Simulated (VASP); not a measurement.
Set up this calculation in VASP 6.6.1, as the native input.

| Property | Result |
| --- | --- |
| Task | relaxation of cell and atoms |
| Functional | PBE |
| Potentials or basis | VASP PAW PBE potentials, release 64 (K_sv, Cr_pv) |
| Cutoff | 500 eV |
| k mesh | 14 × 14 × 14 |
| Occupations | gaussian, width 0.1 eV |
| Spin | collinear spin, ferromagnetic start |
| Starting moments | [0.0, 5.16] μB |
| Dipole correction | no |
| Further INCAR settings | ALGO = Normal; EDIFF = 1e-07; IBRION = 2; EDIFFG = -0.01; NSW = 100; ISIF = 3 |

The structure of KCr lies in POSCAR:

```
KCr
1.0
    4.2486297836      0.0000000000      0.0000000000
    0.0000000000      4.2486297836      0.0000000000
    0.0000000000      0.0000000000      4.2486297836
K Cr
1 1
Direct
    0.0000000000      0.0000000000      0.0000000000
    0.5000000000      0.5000000000      0.5000000000
```

One way to write it, as run:

INCAR

```
ALGO = Normal ; EDIFF = 1E-7
EDIFFG = -0.01 ; ENCUT = 500
GGA = PE ; GGA_COMPAT = False
IBRION = 2 ; ISIF = 3
ISMEAR = 0 ; ISPIN = 2
LASPH = True ; LCHARG = False
LMAXMIX = 4 ; LORBIT = 11
LREAL = False ; LWAVE = False
MAGMOM = 0 5.16 ; NELM = 200
NELMIN = 4 ; NSW = 100
PREC = Accurate ; SIGMA = 0.1
```

KPOINTS

```
k-points
0
Gamma
  14 14 14
```

Potentials or basis: VASP PAW PBE potentials, release 64 (K_sv, Cr_pv).

Launch:

```sh
$ cat potpaw_PBE.64/K_sv/POTCAR potpaw_PBE.64/Cr_pv/POTCAR > POTCAR
$ mpirun -np 1 vasp_std > vasp.out
```

It gave:

The pressure after relaxing is 0.0 GPa, the net moment is 5.19 μB per cell and the site moments are K +0.03; Cr +4.25 μB. The valence electrons inside the program's atomic spheres are K 7.57; Cr 10.49.

Caveat: the relaxation stopped at its first step, so nothing moved.

Run time: 3.7 min on 1 thread of Oxide Virtual Turin-like Processor, on a shared host, peak memory 0.33 GiB.
